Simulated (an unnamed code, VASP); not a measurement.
# InP: VASP beside the unnamed code

File POSCAR:

```
InP
1.0
    0.0000000000      3.3700750000      2.9305000000
    3.3700750000      0.0000000000      2.9305000000
    3.3700750000      3.3700750000      0.0000000000
In P
1 1
Direct
    0.0000000000      0.0000000000      0.0000000000
    0.7500000000      0.7500000000      0.7500000000
```

INCAR.step1

```
SYSTEM = InP
PREC = Accurate
ENCUT = 520
ISMEAR = 0
SIGMA = 0.05
LREAL = .False.
LASPH = .True.
NELM = 80
NBANDS = 16
GGA = PE
ALGO = Normal
EDIFF = 1E-4
LWAVE = .True.
LCHARG = .False.
```

The input INCAR.step2:

```
SYSTEM = InP
PREC = Accurate
ENCUT = 520
EDIFF = 1E-7
ISMEAR = 0
SIGMA = 0.05
LREAL = .False.
LASPH = .True.
NELM = 80
ALGO = Normal
ISIF = 2
LWAVE = .False.
LCHARG = .True.
METAGGA = R2SCAN
LMIXTAU = .True.
LELF = .True.
LVHAR = .True.
NBANDS = 16
ISTART = 1
```

The input KPOINTS:

```
regular mesh
0
Gamma
  8 8 8
  0 0 0
```

Input for the unnamed code:

```yaml
crystal:
  lattice:
    - [0.0, 3.370075, 2.9305]
    - [3.370075, 0.0, 2.9305]
    - [3.370075, 3.370075, 0.0]
  atoms:
    - { symbol: In, position: [0.0, 0.0, 0.0] }
    - { symbol: P, position: [0.75, 0.75, 0.75] }
basis:
  ecutwfc: 500
kpoints:
  mp_grid: { grid: [8, 8, 8] }
hamiltonian:
  xc: r2scan
scf:
  occupations: { method: gaussian, width: 0.05 }
output:
  forces: true
  stress: true
  eigenvalues: true
```

Change from the starting cell: strain +0.1500 x Voigt [1, 1, 0, 0, 0, 0], atoms carried along.

Alike in both runs: task single point; functional r2SCAN; k mesh 8 × 8 × 8; occupations gaussian, width 0.05 eV; no spin polarisation.

```csv
,VASP,unnamed code
version,VASP 6.6.1,unnamed code
potentials or method,"VASP PAW PBE potentials, release 64 (In_d, P)","scalar-relativistic, plane waves, PAW"
plane-wave cutoff (eV),520,500
valence electrons in the cell,18,18
```

|  | VASP | unnamed code | unnamed code less VASP |
| --- | --- | --- | --- |
| gap on the k mesh at the Fermi level (eV) | 0.25 | 0.25 | -0.001 |
| least direct gap on the mesh (eV) | 0.44 | 0.44 | -0.001 |
| pressure (GPa) | -9.7 | -9.6 | +0.05 |
| traceless stress, the component that is largest in VASP (GPa) | 3.24 | 3.23 | -0.009 |

VASP's potentials were made for PBE, not for r2SCAN.

Cost of the runs:

|  | VASP | unnamed code |
| --- | --- | --- |
| wall time | not given | 15 s |
| run on | 1 core | 1 thread |
| processor | Intel Xeon Platinum 8259CL (Skylake/Cascade Lake) | Arm Neoverse V1 |
| launch command | `mpirun -np 1 vasp_std > vasp.out` | `dft run input.yaml --threads 1 --pin off --max-ram 2560MiB --backend cpu --events-out ev --progress --plain --runs-dir out` |

Each run was timed once on a shared host, so it is rough. A time includes anything else that the run computed. The unnamed code was a development build. These times show the scale of the cost.
